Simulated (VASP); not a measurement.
Set up this calculation in VASP 6.6.1, as the native input.

* Task: single point
* Functional: PBE
* Potentials or basis: VASP PAW PBE potentials, release 64 (Nb_sv)
* Cutoff: 400 eV
* k mesh: 13 × 7 × 1, shifted
* Occupations: fermi-dirac, width 0.08 eV
* Spin: no spin polarisation
* Dipole correction: yes
* Further INCAR settings: ALGO = Normal; EDIFF = 1e-06; NBANDS = 34; NELMDL = -8

The structure of Nb lies in POSCAR:

```
Nb
1.0
    2.8683968566      0.0000000000      0.0000000000
    0.0000000000      5.2435111144      0.0000000000
    0.0000000000      0.0000000000     19.3121000000
Nb
4
Direct
    0.0000000000      0.7500000000      0.4417028273
    0.5000000000      0.2500000000      0.4415890747
    0.5000000000      0.7500000000      0.5584109312
    0.0000000000      0.2500000000      0.5582971668
```

The input as run:

INCAR

```
PREC = Accurate
ENCUT = 400
EDIFF = 1E-6
ISMEAR = -1
SIGMA = 0.08
LREAL = False
LASPH = True
NELM = 120
ALGO = Normal
ISIF = 2
LWAVE = False
LCHARG = False
LDIPOL = True
IDIPOL = 3
DIPOL = 0.5 0.5 0.500
GGA = PE
NBANDS = 34
GGA_COMPAT = False
NELMDL = -8
```

KPOINTS

```
Automatic mesh
0
Gamma
  13 7 1
  0.5 0.5 0
```

Potentials or basis: VASP PAW PBE potentials, release 64 (Nb_sv).

The run is started by

```console
$ cat potpaw_PBE.64/Nb_sv/POTCAR > POTCAR
$ mpirun -np 1 vasp_std > vasp.out
```

It gave:

```
Largest force          : 0.012 eV/Å
Band gap on the k mesh : zero (bands 26 and 27 overlap by 1.91 eV)
```

It took 10 min on 1 thread of Intel(R) Xeon(R) Processor (Emerald Rapids) (shared host), peak memory 0.36 GiB.
